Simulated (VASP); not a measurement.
# LiH (P-3m1) in VASP: elastic constants with PBE

Aim: the elastic constants of LiH with PBE.

All numbers are computed with VASP 6.6.1; they aren't measurements. Logs are shortened: lines on timing, memory, paths and dates and some standing lists are left out, and cuts for length are marked.

## 1. The cell of the first run

Symmetry: P-3m1, No. 164, trigonal system. Conventional cell: a = 2.812 Å, b = 2.812 Å, c = 11.840 Å, α = 90.00°, β = 90.00°, γ = 120.00°. Li (site symmetry 3m) has 6 H at 1.99 to 2.03 Å and 1 Li at 2.45 Å within 2.6 Å. Li (site symmetry -3m) has 6 H at 2.03 Å and 2 Li at 2.45 Å within 2.7 Å. Li (site symmetry 3m) has 6 H at 1.99 Å within 2.6 Å. H (site symmetry 3m) has 6 Li at 1.99 Å within 2.6 Å. H (site symmetry 3m) has 6 Li at 2.03 Å within 2.7 Å. H (site symmetry -3m) has 6 Li at 1.99 Å within 2.6 Å.

## 2. Elastic constants, PBE

Contents of INCAR:

```
SYSTEM = LiH
PREC = Accurate ; ENCUT = 750
EDIFF = 1E-8 ; ISMEAR = 0
SIGMA = 0.01 ; LREAL = .False.
LASPH = .True. ; NELM = 120
ALGO = Normal ; ISIF = 3
LWAVE = .False. ; LCHARG = .False.
GGA = PE ; NBANDS = 21
IBRION = 6 ; NFREE = 2
POTIM = 0.015 ; NSW = 1
GGA_COMPAT = .False. ; KPAR = 4
```

Contents of KPOINTS:

```
regular mesh
0
Gamma
  12 12 2
  0 0 0
```

Contents of POSCAR:

```
LiH
1.0
    2.8118599498      0.0000000000      0.0000000000
   -1.4059299749      2.4351421484      0.0000000000
    0.0000000000      0.0000000000     11.8399742335
Li H
5 5
Direct
    0.0000000000      0.0000000000      0.7929663847
    0.0000000000      0.0000000000      0.0000000000
    0.0000000000      0.0000000000      0.2070336153
    0.3333333333      0.6666666667      0.4023024425
    0.6666666667      0.3333333333      0.5976975575
    0.3333333333      0.6666666667      0.6954374662
    0.6666666667      0.3333333333      0.8965786158
    0.3333333333      0.6666666667      0.1034213842
    0.6666666667      0.3333333333      0.3045625338
    0.0000000000      0.0000000000      0.5000000000
```

Potentials or basis: VASP PAW PBE potentials, release 64 (Li_sv, H).

On the command line:

```console
$ cat potpaw_PBE.64/Li_sv/POTCAR potpaw_PBE.64/H/POTCAR > POTCAR
$ mpirun -np 4 vasp_std > vasp.out
```

OUTCAR:

```text
SYSTEM = LiH
   PREC = Accurate
   ENCUT = 750
   EDIFF = 1E-8
   ISMEAR = 0
   LREAL = .False.
   LASPH = .True.
   NELM = 120
   ISIF = 3
   GGA = PE
   IBRION = 6
   NFREE = 2
   POTIM = 0.015
   NSW = 1

 ion  position               nearest neighbor table
   1  0.000  0.000  0.793-   2 2.45
   2  0.000  0.000  0.000-   1 2.45   3 2.45
   3  0.000  0.000  0.207-   2 2.45
   4  0.333  0.667  0.402-
   5  0.667  0.333  0.598-
   6  0.333  0.667  0.695-
   7  0.667  0.333  0.897-
   8  0.333  0.667  0.103-
   9  0.667  0.333  0.305-
  10  0.000  0.000  0.500-

  LATTYP: Found a hexagonal cell.
 ALAT       =     2.8118599498
 C/A-ratio  =     4.2107268658

  Lattice vectors:

 A1 = (   2.8118599498,   0.0000000000,   0.0000000000)
 A2 = (  -1.4059299749,   2.4351421484,   0.0000000000)
 A3 = (   0.0000000000,   0.0000000000,  11.8399742335)

Analysis of symmetry for initial positions (statically):
=====================================================================
 Subroutine PRICEL returns:
 Original cell was already a primitive cell.

 Routine SETGRP: Setting up the symmetry group for a
 hexagonal supercell.

 Subroutine GETGRP returns: Found 12 space group operations
 (whereof 12 operations were pure point group operations)
 out of a pool of 24 trial point group operations.

The static configuration has the point symmetry D_3d.

Analysis of symmetry for dynamics (positions and initial velocities):
=====================================================================
 Subroutine PRICEL returns:
 Original cell was already a primitive cell.

 Routine SETGRP: Setting up the symmetry group for a
 hexagonal supercell.

 Subroutine GETGRP returns: Found 12 space group operations
[... 396 lines left out ...]
  ---------------------------------------------------
  free energy    TOTEN  =       -30.41846995 eV

  energy without entropy =      -30.41846995  energy(sigma->0) =      -30.41846995

 E-fermi :   0.1550     XC(G=0):  -8.4868

 val. band max:        0.0145520347   @ k =   0.5000  -0.0000   0.0000
 cond. band min:       3.4687459258   @ k =   0.5000  -0.0000   0.5000
 fundamental gap:      3.4541938911
 Fermi energy:         0.1549924302

 k-point     1 :       0.0000    0.0000    0.0000
  band No.  band energies     occupation
      1     -44.3405      2.00000
      2     -44.2998      2.00000
      3     -44.2673      2.00000
      4     -44.2596      2.00000
      5     -44.1994      2.00000
      6      -5.3812      2.00000
[... 565 lines left out ...]
     20      12.2092      0.00000
     21      12.3583      0.00000

 [... further k-points ...]
[... 5 lines left out ...]
  --------------------------------------------------------------------------------------
  -------------------------------------------------------------------------------------
  Total       -0.0964320     -0.0964320     -0.0956379      0.0000000      0.0000000     -0.0000000
  in kB       -1.9057373     -1.9057373     -1.8900437      0.0000000      0.0000000     -0.0000000
  external PRESSURE =      -1.9005061 kB  Pullay stress =       0.0000000 kB
[... 25 lines left out ...]
  FREE ENERGIE OF THE ION-ELECTRON SYSTEM (eV)
  ---------------------------------------------------
  free  energy   TOTEN  =       -30.4184699466 eV

  energy  without entropy=      -30.4184699466  energy(sigma->0) =      -30.41846995

 INTERNAL STRAIN TENSORS FROM STRAINED CELLS
 ============================================

 INTERNAL STRAIN TENSOR FOR ION    1 for displacements in x,y,z  (eV/Angst):
          X           Y           Z          XY          YZ          ZX
  --------------------------------------------------------------------------------
  x    -0.00000    -0.00000     0.00000     0.07512     0.00000    -0.84069
  y     0.07506    -0.07494     0.00000     0.00000    -0.84142    -0.00001
  z    -0.79458    -0.79506     1.38170     0.00016    -0.00016    -0.00013

 INTERNAL STRAIN TENSORS FROM DISPLACED ATOMS
 ============================================

 INTERNAL STRAIN TENSOR FOR ION    1 for displacements in x,y,z  (eV/Angst):
          X           Y           Z          XY          YZ          ZX
  --------------------------------------------------------------------------------
  x     0.00000     0.00000     0.00000     0.07572     0.00000    -0.84393
  y     0.07572    -0.07572     0.00000     0.00000    -0.84393     0.00000
  z    -0.79476    -0.79476     1.37315     0.00000    -0.00000     0.00000
[... 8 lines left out ...]
 INTERNAL STRAIN TENSOR FOR ION   10 for displacements in x,y,z  (eV/Angst):
          X           Y           Z          XY          YZ          ZX
  --------------------------------------------------------------------------------
  x     0.00000     0.00000     0.00000     0.00000     0.00000     0.00000
  y     0.00000     0.00000     0.00000     0.00000     0.00000     0.00000
  z     0.00000     0.00000     0.00000     0.00000     0.00000     0.00000

 Eigenvectors and eigenvalues of the dynamical matrix
   1 f  =   32.907166 THz   206.761825 2PiTHz 1097.664921 cm-1   136.093044 meV
   2 f  =   32.698538 THz   205.450975 2PiTHz 1090.705832 cm-1   135.230227 meV
   3 f  =   32.388735 THz   203.504425 2PiTHz 1080.371915 cm-1   133.948985 meV
   4 f  =   31.794671 THz   199.771811 2PiTHz 1060.556075 cm-1   131.492136 meV
   5 f  =   23.039599 THz   144.762072 2PiTHz  768.518311 cm-1    95.284084 meV
   6 f  =   23.039599 THz   144.762072 2PiTHz  768.518311 cm-1    95.284084 meV
[... 19 lines left out ...]
  26 f  =    3.142296 THz    19.743626 2PiTHz  104.815701 cm-1    12.995485 meV
  27 f  =    3.142296 THz    19.743626 2PiTHz  104.815701 cm-1    12.995485 meV
  28 f/i=    0.006615 THz     0.041564 2PiTHz    0.220657 cm-1     0.027358 meV
  29 f/i=    0.023912 THz     0.150245 2PiTHz    0.797627 cm-1     0.098893 meV
  30 f/i=    0.023912 THz     0.150245 2PiTHz    0.797627 cm-1     0.098893 meV

 ELASTIC MODULI CONTR FROM IONIC RELAXATION (kBar)
 Direction    XX          YY          ZZ          XY          YZ          ZX
 --------------------------------------------------------------------------------
 XX          -9.1390     -5.0253     12.3855     -0.0000      9.9741      0.0000
 YY          -5.0253     -9.1390     12.3855      0.0000     -9.9741     -0.0000
 ZZ          12.3855     12.3855    -21.6668      0.0000      0.0000     -0.0000
 XY          -0.0000      0.0000      0.0000     -2.0569      0.0000      9.9741
 YZ           9.9741     -9.9741      0.0000      0.0000    -58.3811     -0.0000
 ZX           0.0000     -0.0000     -0.0000      9.9741     -0.0000    -58.3810
 --------------------------------------------------------------------------------

 TOTAL ELASTIC MODULI (kBar)
 Direction    XX          YY          ZZ          XY          YZ          ZX
 --------------------------------------------------------------------------------
 XX         977.3093    114.3477    -25.2279     -0.0000    -21.6964      0.0000
 YY         114.3477    977.3093    -25.2279      0.0000     21.6964     -0.0000
 ZZ         -25.2279    -25.2279   1171.3619      0.0000      0.0000     -0.0000
 XY          -0.0000      0.0000      0.0000    431.4808      0.0000    -21.6964
 YZ         -21.6964     21.6964      0.0000      0.0000    257.1985     -0.0000
 ZX           0.0000     -0.0000     -0.0000    -21.6964     -0.0000    257.1986
 --------------------------------------------------------------------------------
```

Wall time 21 min (4 MPI ranks of Intel Xeon Platinum 8559C (Emerald Rapids), shared host); peak memory 0.72 GiB.

Results:

| Item | Value |
| --- | --- |
| Voigt bulk modulus | 36 GPa |
| Highest phonon frequency at Γ | 1098 cm⁻¹ |

Phonon frequencies in cm⁻¹ (negative: imaginary):
| q point | frequencies |
| --- | --- |
| (0.000, 0.000, 0.000) | -1 -1 0 105 105 137 137 202 202 257 257 309 319 501 539 585 585 597 642 642 657 657 732 732 769 769 1061 1080 1091 1098 |

Elastic tensor in Voigt notation (GPa, in the Cartesian axes of the cell as first typed):
```
 98  11  -3  -2   0   0
 11  98  -3   2   0   0
 -3  -3 117   0   0   0
 -2   2   0  26   0   0
  0   0   0   0  26  -2
  0   0   0   0  -2  43
```

Clamped-ion elastic tensor (GPa):
```
 98  12  -4  -3   0   0
 12  98  -4   3   0   0
 -4  -4 119   0   0   0
 -3   3   0  32   0   0
  0   0   0   0  32  -3
  0   0   0   0  -3  43
```

Pressure term: the cell is under a tension of 0.19 GPa (a pressure of −0.19 GPa), the mean of the first three numbers on the first "in kB" line of OUTCAR. That line isn't among those quoted here. VASP's IBRION = 6 tables leave the pressure out of the nine constants of the upper-left block (C11, C12, …, C33). This is a convention, and it matters only for a stressed cell: the moduli and the test of stability need the slopes of stress against strain, which include it. So 0.19 GPa was taken from those nine, and the others, such as C44, are unchanged. The table in the OUTCAR excerpt is as VASP printed it.
